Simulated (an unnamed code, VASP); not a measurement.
# One calculation of CuSiBi, two programs

Contents of INCAR:

```
  PREC = Accurate
  ENCUT = 520
  EDIFF = 1E-6
  ISMEAR = 1
  SIGMA = 0.05
  LREAL = False
  LASPH = True
  NELM = 80
  ALGO = Fast
  ISIF = 2
  LWAVE = False
  LCHARG = False
  GGA = PS
  NBANDS = 39
```

Contents of KPOINTS:

```
regular mesh
0
Gamma
  9 9 4
```

File POSCAR:

```
CuSiBi
1.0
    4.0213879449     -0.0000000028      0.0000000000
   -2.0106939700      3.4826241202      0.0000000000
    0.0000000000      0.0000000000      8.3125974978
Bi Si Cu
2 2 2
Direct
    0.0000000000      0.0000000000      0.0000000000
    0.0000000000      0.0000000000      0.5000000000
    0.6666666667      0.3333333333      0.2499902381
    0.3333333333      0.6666666667      0.7500097619
    0.3333333333      0.6666666667      0.2500175533
    0.6666666667      0.3333333333      0.7499824467
```

Input for the unnamed code:

```yaml
crystal:
  lattice:
    - [4.0213879449, -2.8e-09, 0.0]
    - [-2.01069397, 3.4826241202, 0.0]
    - [0.0, 0.0, 8.3125974978]
  atoms:
    - { symbol: Bi, position: [0.0, 0.0, 0.0] }
    - { symbol: Bi, position: [0.0, 0.0, 0.5] }
    - { symbol: Si, position: [0.6666666667, 0.3333333333, 0.2499902381] }
    - { symbol: Si, position: [0.3333333333, 0.6666666667, 0.7500097619] }
    - { symbol: Cu, position: [0.3333333333, 0.6666666667, 0.2500175533] }
    - { symbol: Cu, position: [0.6666666667, 0.3333333333, 0.7499824467] }
basis:
  ecutwfc: 420
kpoints:
  mp_grid: { grid: [9, 9, 4] }
hamiltonian:
  xc: pbesol
scf:
  occupations: { method: methfessel_paxton, width: 0.15 }
  convergence: { dr2_threshold: 1.0e-09 }
output:
  forces: true
  eigenvalues: true
  stress: true
```

Alike in both runs: task single point; functional PBEsol; k mesh 9 × 9 × 4; no spin polarisation.

|  | VASP | unnamed code |
| --- | --- | --- |
| version | VASP 6.6.1 | unnamed code |
| potentials or method | VASP PAW PBE potentials, release 64 (Bi_d, Si, Cu) | scalar-relativistic, plane waves, PAW |
| plane-wave cutoff (eV) | 520 | 420 |
| occupations | methfessel-paxton of order 1, width 0.05 eV | methfessel-paxton of order 1, width 0.15 eV |
| valence electrons in the cell | 60 | 76 |

|  | VASP | unnamed code | unnamed code less VASP |
| --- | --- | --- | --- |
| gap on the k mesh at the Fermi level (eV) | none | none | - |
| pressure (GPa) | 0.1 | 0.0 | -0.12 |
| traceless stress, the component that is largest in VASP (GPa) | -0.31 | 0.11 | +0.421 |

VASP's potentials were made for PBE, not for PBEsol. A gap of «none» marks a metal or a gap that the smearing closes. VASP's potentials hold 60 valence electrons a cell and the unnamed code's 76, so a difference there can come from the potentials and not from the codes. The unnamed code's warnings: stress scf threshold loose.

Spin-orbit coupling is off throughout.

Time and hardware:

|  | unnamed code | VASP |
| --- | --- | --- |
| wall time | 1.9 s | not given |
| run on | 8 threads | 1 core |
| processor | Arm Neoverse V2 | AMD EPYC 7R13 (Zen 3) |
| launch command | `dft run input.yaml --threads 8 --pin off --max-ram 14336MiB --backend cpu --events-out ev --progress --plain --runs-dir out` | `mpirun -np 1 vasp_std > vasp.out` |

Each time is that of a single run on a host shared with other jobs, which can slow it. A time includes anything else that the run computed. The unnamed code was a development build. These times show the scale of the cost.
